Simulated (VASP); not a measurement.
The system is YB.

```
Y B
1.0
     3.37734    0.00000    0.00000
    -1.68867    2.92486    0.00000
     0.00000    0.00000    8.98452
Y B
2 2
Direct
  0.33333 0.66667 0.25000
  0.66667 0.33333 0.75000
  0.33333 0.66667 0.75000
  0.66667 0.33333 0.25000
```

| Item | Value |
| --- | --- |
| Program | VASP 6.6.1 |
| Task | relaxation of cell and atoms |
| Functional | PBE |
| Potentials or basis | VASP PAW PBE potentials, release 64 (Y_sv, B) |
| Cutoff | 500 eV |
| k mesh | 6 × 6 × 2 |
| Occupations | gaussian, width 0.1 eV |
| Spin | no spin polarisation |

At the start: pressure 40.1 GPa; volume 22.19 Å³/atom.

**Question.** How do energy, volume and symmetry change on relaxing?

**Answer.** Over 19 steps the energy falls by 2328.4 meV/atom and the volume is 22.48 Å³/atom (+1.3 %); space group P6_3/mmc (No. 194, to 0.1 Å) before and after.

The path:
```csv
step,energy change (eV),largest force (eV/Å),pressure (GPa),volume (Å³)
1,0.0000,0.0000,40.08,88.75
2,-4.5299,0.0000,-9.13,172.85
3,-6.3648,0.0000,-2.18,132.26
4,-6.3643,0.0000,-1.81,131.31
5,-6.6240,0.0000,-2.18,125.06
6,-7.5337,0.0000,-2.86,108.98
7,-8.6653,0.0000,12.90,75.99
8,-8.7955,0.0000,-0.32,90.51
9,-9.0052,0.0000,4.23,83.78
10,-9.1279,0.0000,2.88,85.76
11,-9.1304,0.0000,2.75,85.97
12,-9.1378,0.0000,2.31,86.37
13,-9.2427,0.0000,1.06,87.06
14,-9.2185,0.0000,3.22,88.05
15,-9.3004,0.0000,1.65,87.57
16,-9.3006,0.0000,1.79,87.64
17,-9.2939,0.0000,-1.28,91.15
18,-9.3099,0.0000,0.40,89.13
19,-9.3134,0.0000,0.06,89.92
```

Final structure:
```cif
data_structure
_symmetry_space_group_name_H-M 'P 1'
_symmetry_Int_Tables_number 1
_cell_length_a 4.6346
_cell_length_b 4.6346
_cell_length_c 4.8339
_cell_angle_alpha 90.000
_cell_angle_beta 90.000
_cell_angle_gamma 120.000
_cell_volume 89.92
loop_
_atom_site_label
_atom_site_type_symbol
_atom_site_fract_x
_atom_site_fract_y
_atom_site_fract_z
_atom_site_occupancy
Y1 Y 0.33333 0.66667 0.25000 1
Y2 Y 0.66667 0.33333 0.75000 1
B1 B 0.33333 0.66667 0.75000 1
B2 B 0.66667 0.33333 0.25000 1
```

Caveat: a cell axis changed by over 15 % at a fixed basis, so the end point is rough.

Time and hardware: the PBE cell relaxation behind this (4 atoms in its input) needed 13 min of wall time on one MPI rank of Intel Xeon (Emerald Rapids). Command: `mpirun -np 1 vasp_std > vasp.out`. The host was shared with other jobs, which can slow a run.
